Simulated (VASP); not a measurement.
# HoMoN2: single point with PBE

Crystal: HoMoN2.

```
Ho Mo N
1.0
     4.02987    0.00000    0.00000
     0.00000    4.02987    0.00000
     0.00000    0.00000    3.33740
Ho Mo N
1 1 2
Direct
  0.50000 0.50000 0.00000
  0.00000 0.00000 0.50000
  0.50000 0.00000 0.50000
  0.00000 0.50000 0.50000
```

```
Program                : VASP 6.6.1
Task                   : single point
Functional             : PBE
Potentials or basis    : VASP PAW PBE potentials, release 64 (Ho_3, Mo_sv, N), 4f in core
Cutoff                 : 600 eV
k mesh                 : 10 × 10 × 12
Occupations            : gaussian, width 0.1 eV
Spin                   : no spin polarisation
Dipole correction      : no
Further INCAR settings : ALGO = Normal; EDIFF = 1e-06; NBANDS = 24
```

| Property | Result |
| --- | --- |
| Pressure | -9.1 GPa |
| Band gap on the k mesh | zero (an odd number of electrons rules out a gap without spin polarisation) |

Stress tensor (GPa, compression positive):
```
-9.01  0.00  0.00
 0.00 -9.01  0.00
 0.00  0.00 -9.16
```

Levels at points of the mesh, in eV from the Fermi level:
| k point | band 13 | band 14 | band 15 | band 16 | band 17 | band 18 | band 19 | band 20 |
| --- | --- | --- | --- | --- | --- | --- | --- | --- |
| (0.00, 0.00, 0.00) | -2.34 | -1.78 | -1.64 | -1.38 | -1.38 | -0.37 | -0.37 | 0.54 |
| (0.50, 0.00, 0.00) | -3.55 | -2.93 | -2.86 | -2.62 | -0.08 | 1.25 | 2.21 | 2.81 |
| (0.50, 0.50, 0.00) | -4.21 | -4.21 | -2.92 | -1.61 | 1.23 | 2.63 | 2.63 | 4.44 |
| (0.00, 0.00, 0.50) | -4.29 | -1.49 | -1.49 | -1.38 | -1.38 | -1.04 | 1.92 | 3.35 |
| (0.50, 0.00, 0.50) | -3.71 | -2.77 | -2.20 | -2.14 | 1.59 | 1.80 | 1.99 | 3.69 |
| (0.50, 0.50, 0.50) | -5.06 | -5.06 | -0.84 | -0.40 | 2.23 | 2.23 | 2.81 | 3.16 |

Run time: 4 min on 1 thread of AMD EPYC 7R43 64-Core Processor (Zen 3), with other jobs on the host, peak memory 0.33 GiB.

Caveat: the cell stands under tension; spin-orbit coupling is left out, which moves the levels of the heavy elements; the 4f electrons are frozen in the core, so they carry no moment and show no levels; an odd number of electrons without spin polarisation forces a metal; a magnetic or distorted state may lie lower; the run has no spin polarisation. Spin polarisation is off, so any magnetic state and its effect on volume and gap are missing.
